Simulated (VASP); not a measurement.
# Rb (R-3m) in VASP: single point with PBE

Aim: the single point of Rb with PBE.

Program: VASP 6.6.1. These are calculated values, not measurements. Logs are shortened: lines on timing, memory, paths and dates and some standing lists are left out, and cuts for length are marked.

### Step 1. The cell of the first run

The structure is trigonal, space group R-3m (No. 166). Conventional cell: a = 4.999 Å, b = 4.999 Å, c = 36.483 Å, α = 90.00°, β = 90.00°, γ = 120.00°.

### Step 2. Single point, PBE

The input, INCAR:

```
  PREC = Accurate
  ENCUT = 520
  EDIFF = 1E-7
  ISMEAR = 0
  SIGMA = 0.1
  LREAL = F
  LASPH = T
  NELM = 100
  ALGO = Normal
  ISIF = 2
  LWAVE = F
  LCHARG = F
  GGA = PE
  NBANDS = 20
```

The input, KPOINTS:

```
regular mesh
0
Gamma
  6 6 6
```

The input, POSCAR:

```
Rb
1.0
    2.4994526565      1.4430596640     12.1610880083
   -2.4994526565      1.4430596640     12.1610880083
    0.0000000000     -2.8861193281     12.1610880083
Rb
3
Direct
    0.0000000000      0.0000000000      0.0000000000
    0.7777896074      0.7777896074      0.7777896074
    0.2222103926      0.2222103926      0.2222103926
```

Potentials or basis: VASP PAW PBE potentials, release 64 (Rb_sv).

Started as:

```console
cat potpaw_PBE.64/Rb_sv/POTCAR > POTCAR
mpirun -np 1 vasp_std > vasp.out
```

OUTCAR:

```text
PREC = Accurate
   ENCUT = 520
   EDIFF = 1E-7
   ISMEAR = 0
   LREAL = F
   LASPH = T
   NELM = 100
   ISIF = 2
   GGA = PE

 ion  position               nearest neighbor table
   1  0.000  0.000  0.000-   2 4.98   3 4.98   2 4.98   2 4.98   3 4.98   3 4.98
   2  0.778  0.778  0.778-   3 4.98   3 4.98   3 4.98   1 4.98   1 4.98   1 4.98
   3  0.222  0.222  0.222-   2 4.98   2 4.98   2 4.98   1 4.98   1 4.98   1 4.98

  LATTYP: Found a trigonal (rhomboedric) cell.
 ALAT       =    12.4988698018
 COS(alpha) =     0.9200205640

  Lattice vectors:

 A1 = (   2.4994526565,   1.4430596640,  12.1610880083)
 A2 = (  -2.4994526565,   1.4430596640,  12.1610880083)
 A3 = (   0.0000000000,  -2.8861193281,  12.1610880083)

Analysis of symmetry for initial positions (statically):
=====================================================================
 Subroutine PRICEL returns:
 Original cell was already a primitive cell.

 Routine SETGRP: Setting up the symmetry group for a
 trigonal (rhombohedral) supercell.

 Subroutine GETGRP returns: Found 12 space group operations
 (whereof 12 operations were pure point group operations)
 out of a pool of 12 trial point group operations.

The static configuration has the point symmetry D_3d.

Analysis of symmetry for dynamics (positions and initial velocities):
=====================================================================
 Subroutine PRICEL returns:
 Original cell was already a primitive cell.

 Routine SETGRP: Setting up the symmetry group for a
 trigonal (rhombohedral) supercell.

 Subroutine GETGRP returns: Found 12 space group operations
 (whereof 12 operations were pure point group operations)
 out of a pool of 12 trial point group operations.

The dynamic configuration has the point symmetry D_3d.

 Subroutine INISYM returns: Found 12 space group operations
 (whereof 12 operations are pure point group operations),
 and found     1 'primitive' translations

----------------------------------------------------------------------------------------

                                     Primitive cell

  volume of cell :     263.1800

  direct lattice vectors                    reciprocal lattice vectors
     2.499452656  1.443059664 12.161088008     0.200043797  0.115495340  0.027409828
    -2.499452656  1.443059664 12.161088008    -0.200043797  0.115495340  0.027409828
     0.000000000 -2.886119328 12.161088008     0.000000000 -0.230990680  0.027409828

  length of vectors
    12.498869802 12.498869802 12.498869802     0.232611249  0.232611249  0.232611249

  position of ions in fractional coordinates (direct lattice)
     0.000000000  0.000000000  0.000000000
     0.777789607  0.777789607  0.777789607
     0.222210393  0.222210393  0.222210393

  ion indices of the primitive-cell ions
   primitive index   ion index
                 1           1
                 2           2
                 3           3

----------------------------------------------------------------------------------------

 KPOINTS: regular mesh

Automatic generation of k-mesh.
 Grid dimensions read from file:
 generate k-points for:    6    6    6

 Generating k-lattice:

  Cartesian coordinates                     Fractional coordinates (reciprocal lattice)
     0.033340633  0.019249223  0.004568305     0.166666667  0.000000000 -0.000000000
    -0.033340633  0.019249223  0.004568305     0.000000000  0.166666667 -0.000000000
     0.000000000 -0.038498447  0.004568305     0.000000000  0.000000000  0.166666667

  Length of vectors
     0.038768541  0.038768541  0.038768541

  Shift w.r.t. Gamma in fractional coordinates (k-lattice)
     0.000000000  0.000000000  0.000000000

 Subroutine IBZKPT returns following result:
 ===========================================

 Found     32 irreducible k-points:

 Following reciprocal coordinates:
            Coordinates               Weight
  0.000000  0.000000  0.000000      1.000000
  0.166667 -0.000000  0.000000      6.000000
  0.333333  0.000000  0.000000      6.000000
  0.500000 -0.000000  0.000000      3.000000
  0.166667  0.166667  0.000000      6.000000
  0.333333  0.166667  0.000000     12.000000
[... 16 lines left out ...]
  0.500000  0.500000  0.166667      6.000000
 -0.333333  0.500000  0.166667     12.000000
 [... further k-points ...]
   k-points           NKPTS =     32   k-points in BZ     NKDIM =     32   number of bands    NBANDS=     20
   number of dos      NEDOS =    301   number of ions     NIONS =      3
   total plane-waves  NPLWV = 884736
   dimension x,y,z NGX =    96 NGY =   96 NGZ =   96
   dimension x,y,z NGXF=   192 NGYF=  192 NGZF=  192
   ions per type =               3
   NGX,Y,Z   is equivalent  to a cutoff of  12.77, 12.77, 12.77 a.u.
   NGXF,Y,Z  is equivalent  to a cutoff of  25.54, 25.54, 25.54 a.u.
 SYSTEM =  unknown system
   PREC   = accura    normal or accurate (medium, high low for compatibility)
   ISTART =      0    job   : 0-new  1-cont  2-samecut
   ICHARG =      2    charge: 1-file 2-atom 10-const
   ISPIN  =      1    spin polarized calculation?
   LNONCOLLINEAR =      F non collinear calculations
   LSORBIT =      F    spin-orbit coupling
   LASPH  =      T    aspherical Exc in radial PAW
   ENCUT  =  520.0 eV  38.22 Ry    6.18 a.u.  23.24 23.24 23.24*2*pi/ulx,y,z
   NELM   =    100;   NELMIN=  2; NELMDL= -5     # of ELM steps
   EDIFF  = 0.1E-06   stopping-criterion for ELM
   LREAL  =      F    real-space projection
   EDIFFG = 0.1E-05   stopping-criterion for IOM
   NSW    =      0    number of steps for IOM
   IBRION =     -1    ionic relax: 0-MD 1-quasi-New 2-CG
   NFREE  =      0    steps in history (QN), initial steepest desc. (CG)
   ISIF   =      2    stress and relaxation
   ISYM   =      2    0-nonsym 1-usesym 2-fastsym
   POTIM  = 0.5000    time-step for ionic-motion
   TEBEG  =    0.0;   TEEND  =   0.0 temperature during run
   PSTRESS=    0.0 pullay stress
   NELECT =      27.0000    total number of electrons
   NUPDOWN=      -1.0000    fix difference up-down
   EMIN   =  10.00;   EMAX   =-10.00  energy-range for DOS
   EFERMI =   0.00;   METHOD = LEGACY
   ISMEAR =     0;   SIGMA  =   0.10  broadening in eV -4-tet -1-fermi 0-gaus
   EFERMI_NEDOS =   21; number of points for ismear=-14 and -15
   IALGO  =     38    algorithm
   IMIX   =      4    mixing-type and parameters
     AMIX     =   0.40;   BMIX     =  1.00
     AMIX_MAG =   1.60;   BMIX_MAG =  1.00
  volume/ion in A,a.u.               =      87.73       592.01
  Fermi-wavevector in a.u.,A,eV,Ry     =   0.766382  1.448251  7.991258  0.587341
  Thomas-Fermi vector in A             =   1.866708
   LORBIT       =      0    0 simple, 1 ext, 2 COOP (PROOUT), +10 PAW based schemes
   GGA     = PE    functional components
   LHFCALC =     F    Hartree Fock is set to
   AEXX    =    0.0000 exact exchange contribution
   IVDW    =     0    specifies the selected vdW correction
   LEPSILON=     F    determine dielectric tensor
   LRPA    =     F    only Hartree local field effects (RPA)
 non-spin polarized calculation
 Gauss-broadening in eV      SIGMA  =   0.10
  energy-cutoff  :      520.00
  volume of cell :      263.18
 maximum number of plane-waves:      7128
 NGX is ok and might be reduce to    96
   NGX = 47   NGY = 47   NGZ = 47

 number of electron      27.0000000 magnetization

 Free energy of the ion-electron system (eV)
  ---------------------------------------------------
  ext. energy  EPLUGINS =         0.00000000
  ---------------------------------------------------
  free energy    TOTEN  =        -2.79889928 eV

  energy without entropy =       -2.78446514  energy(sigma->0) =       -2.79168221

 E-fermi :   0.0726     XC(G=0):  -5.5544

 val. band max:        0.0670044547   @ k =  -0.1667   0.1667   0.1667
 cond. band min:       0.1278212074   @ k =  -0.3333   0.5000   0.1667
 fundamental gap:      0.0608167527
 Fermi energy:         0.0725550847

 k-point     1 :       0.0000    0.0000    0.0000
  band No.  band energies     occupation
      1     -28.7826      2.00000
      2     -28.7793      2.00000
      3     -28.7789      2.00000
      4     -12.9042      2.00000
      5     -12.9042      2.00000
      6     -12.8344      2.00000
[... 12 lines left out ...]
     19       3.5538      0.00000
     20       3.6446      0.00000

 k-point     2 :       0.1667   -0.0000    0.0000
  band No.  band energies     occupation
      1     -28.7816      2.00000
      2     -28.7788      2.00000
      3     -28.7783      2.00000
      4     -12.9053      2.00000
      5     -12.8979      2.00000
      6     -12.8536      2.00000
[... 12 lines left out ...]
     19       2.9086      0.00000
     20       3.3420      0.00000

 k-point     3 :       0.3333    0.0000    0.0000
  band No.  band energies     occupation
      1     -28.7795      2.00000
      2     -28.7777      2.00000
      3     -28.7772      2.00000
      4     -12.9116      2.00000
      5     -12.9069      2.00000
      6     -12.8905      2.00000
[... 12 lines left out ...]
     19       2.1728      0.00000
     20       2.6618      0.00000

 k-point     4 :       0.5000   -0.0000    0.0000
  band No.  band energies     occupation
      1     -28.7782      2.00000
      2     -28.7771      2.00000
      3     -28.7768      2.00000
      4     -12.9266      2.00000
      5     -12.9180      2.00000
      6     -12.9114      2.00000
[... 12 lines left out ...]
     19       2.1920      0.00000
     20       2.3801      0.00000

 k-point     5 :       0.1667    0.1667    0.0000
  band No.  band energies     occupation
      1     -28.7816      2.00000
      2     -28.7790      2.00000
      3     -28.7781      2.00000
      4     -12.9095      2.00000
      5     -12.8931      2.00000
      6     -12.8518      2.00000
[... 12 lines left out ...]
     19       2.8815      0.00000
     20       3.3626      0.00000

 k-point     6 :       0.3333    0.1667    0.0000
  band No.  band energies     occupation
      1     -28.7800      2.00000
      2     -28.7782      2.00000
      3     -28.7772      2.00000
      4     -12.9058      2.00000
      5     -12.8996      2.00000
      6     -12.8779      2.00000
[... 12 lines left out ...]
     19       2.3614      0.00000
     20       2.8226      0.00000

 k-point     7 :       0.5000    0.1667    0.0000
  band No.  band energies     occupation
      1     -28.7782      2.00000
      2     -28.7772      2.00000
      3     -28.7767      2.00000
      4     -12.9159      2.00000
      5     -12.9086      2.00000
      6     -12.9030      2.00000
[... 12 lines left out ...]
     19       1.9888      0.00000
     20       2.1866      0.00000
[... 277 lines left out ...]
 k-point    20 :       0.5000    0.3333    0.1667
  band No.  band energies     occupation
      1     -28.7797      2.00000
      2     -28.7787      2.00000
      3     -28.7770      2.00000
      4     -12.9062      2.00000
      5     -12.8939      2.00000
      6     -12.8819      2.00000
[... 12 lines left out ...]
     19       2.4208      0.00000
     20       2.7967      0.00000

 k-point    21 :      -0.3333    0.3333    0.1667
  band No.  band energies     occupation
      1     -28.7781      2.00000
      2     -28.7775      2.00000
      3     -28.7766      2.00000
      4     -12.9138      2.00000
      5     -12.9110      2.00000
      6     -12.8989      2.00000
[... 12 lines left out ...]
     19       2.0189      0.00000
     20       2.2641      0.00000

 k-point    22 :      -0.1667    0.3333    0.1667
  band No.  band energies     occupation
      1     -28.7782      2.00000
      2     -28.7772      2.00000
      3     -28.7767      2.00000
      4     -12.9164      2.00000
      5     -12.9129      2.00000
      6     -12.9003      2.00000
[... 12 lines left out ...]
     19       2.1834      0.00000
     20       2.3632      0.00000

 k-point    23 :       0.5000    0.5000    0.1667
  band No.  band energies     occupation
      1     -28.7790      2.00000
      2     -28.7785      2.00000
      3     -28.7767      2.00000
      4     -12.9098      2.00000
      5     -12.9010      2.00000
      6     -12.8960      2.00000
[... 12 lines left out ...]
     19       2.3903      0.00000
     20       2.7655      0.00000

 k-point    24 :      -0.3333    0.5000    0.1667
  band No.  band energies     occupation
      1     -28.7780      2.00000
      2     -28.7776      2.00000
      3     -28.7765      2.00000
      4     -12.9156      2.00000
      5     -12.9090      2.00000
      6     -12.8993      2.00000
[... 12 lines left out ...]
     19       2.0855      0.00000
     20       2.4149      0.00000

 [... further k-points ...]

------------------------ aborting loop because EDIFF is reached ----------------------------------------

  FORCE on cell =-STRESS in cart. coord.  units (eV):
  Direction    XX          YY          ZZ          XY          YZ          ZX
  --------------------------------------------------------------------------------------
  -------------------------------------------------------------------------------------
  Total        0.2426087      0.2426087      0.1663318      0.0000000     -0.0000000     -0.0000000
  in kB        1.4769439      1.4769439      1.0125887      0.0000000     -0.0000000     -0.0000000
  external PRESSURE =       1.3221588 kB  Pullay stress =       0.0000000 kB

 VOLUME and BASIS-vectors are now :
 -----------------------------------------------------------------------------
  energy-cutoff  :      520.00
  volume of cell :      263.18
      direct lattice vectors                 reciprocal lattice vectors
     2.499452656  1.443059664 12.161088008     0.200043797  0.115495340  0.027409828
    -2.499452656  1.443059664 12.161088008    -0.200043797  0.115495340  0.027409828
     0.000000000 -2.886119328 12.161088008     0.000000000 -0.230990680  0.027409828

 POSITION                                       TOTAL-FORCE (eV/Angst)
 -----------------------------------------------------------------------------------
      0.00000      0.00000      0.00000         0.000000      0.000000     -0.000000
      0.00000     -0.00000     28.37630         0.000000     -0.000000      0.000083
      0.00000     -0.00000      8.10696         0.000000      0.000000     -0.000083
 -----------------------------------------------------------------------------------
    total drift:                               -0.000000     -0.000000      0.000000

  FREE ENERGIE OF THE ION-ELECTRON SYSTEM (eV)
  ---------------------------------------------------
  free  energy   TOTEN  =        -2.7988992790 eV

  energy  without entropy=       -2.7844651447  energy(sigma->0) =       -2.79168221
```

Run time: 16 min. Hardware: 1 thread of Intel Xeon 6975P-C (Granite Rapids), shared host; peak memory 1.4 GiB.

Results:

| Property | Result |
| --- | --- |
| Free energy | -2.7989 eV |
| Pressure | 0.1 GPa |

Levels at points of the mesh, in eV from the Fermi level:
```tsv
k point	band 11	band 12	band 13	band 14	band 15	band 16	band 17	band 18
(0.00, 0.00, 0.00)	-12.90	-12.89	-2.00	-0.81	-0.81	1.76	1.77	3.48
(0.50, 0.00, 0.00)	-12.92	-12.91	0.08	0.32	0.51	1.02	1.18	1.42
(0.50, 0.50, 0.00)	-12.92	-12.92	0.19	0.27	0.42	0.84	1.27	1.68
(0.50, 0.50, 0.50)	-12.90	-12.90	-1.68	-1.68	0.17	0.72	2.96	2.97
```
